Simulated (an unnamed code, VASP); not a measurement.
**One calculation of AlP, two programs**

The input INCAR:

```
PREC = Accurate
ENCUT = 500
EDIFF = 1E-6
ISMEAR = 0
SIGMA = 0.05
LREAL = F
LASPH = T
NELM = 120
ALGO = Normal
ISIF = 2
LWAVE = F
LCHARG = F
NBANDS = 11
GGA_COMPAT = F
```

File KPOINTS:

```
Automatic mesh
0
Gamma
  10 10 10
```

The input POSCAR:

```
AlP
1.0
    0.0000000000      2.7438651119      2.7438651119
    2.7438651119      0.0000000000      2.7438651119
    2.7438651119      2.7438651119      0.0000000000
Al P
1 1
Direct
    0.0000000000      0.0000000000      0.0000000000
    0.7500000000      0.7500000000      0.7500000000
```

Input for the unnamed code:

```yaml
crystal:
  lattice:
    - [0.0, 2.7438651119, 2.7438651119]
    - [2.7438651119, 0.0, 2.7438651119]
    - [2.7438651119, 2.7438651119, 0.0]
  atoms:
    - { symbol: Al, position: [0.0, 0.0, 0.0] }
    - { symbol: P, position: [0.75, 0.75, 0.75] }
basis:
  ecutwfc: 420
kpoints:
  mp_grid: { grid: [10, 10, 10] }
hamiltonian:
  xc: lda
  pseudopotentials: { kind: paw, paw: { folder: soft_1 } }
scf:
  occupations: { method: gaussian, width: 0.05 }
output:
  forces: true
  stress: true
  eigenvalues: true
  write_density: true
  write_potential: true
  elf: true
  volumetric_format: npy
```

Alike in both runs: task single point; functional LDA; k mesh 10 × 10 × 10; occupations gaussian, width 0.05 eV; no spin polarisation.

```csv
,VASP,unnamed code
version,VASP 6.6.1,unnamed code
potentials or method,"VASP PAW LDA potentials, release 64 (Al, P), cutoff 500 eV","scalar-relativistic, plane waves, PAW"
valence electrons in the cell,8,8
```

```tsv
	VASP	unnamed code	unnamed code less VASP
gap on the k mesh at the Fermi level (eV)	1.47	1.48	+0.004
least direct gap on the mesh (eV)	2.99	2.97	-0.016
pressure (GPa)	-2.5	-2.5	-0.04
```

The unnamed code warns that its potentials were made for another functional, while VASP's fit it. LDA's correlation is that of Perdew and Zunger in VASP and of Perdew and Wang (1992) in the unnamed code.

How long it took:

|  | unnamed code | VASP |
| --- | --- | --- |
| wall time | 2.3 s | not given |
| run on | 1 thread | 1 core |
| processor | Arm Neoverse V2 | Intel Xeon 6975P-C (Granite Rapids) |
| launch command | `dft run input.yaml --threads 1 --pin off --max-ram 2048MiB --backend cpu --events-out ev --progress --plain --runs-dir out` | `mpirun -np 1 vasp_std > vasp.out` |

Each run was timed once on a host shared with other jobs, which can slow it. A run may also have computed things that aren't shown. The unnamed code was a development build. These times show the scale of the cost.
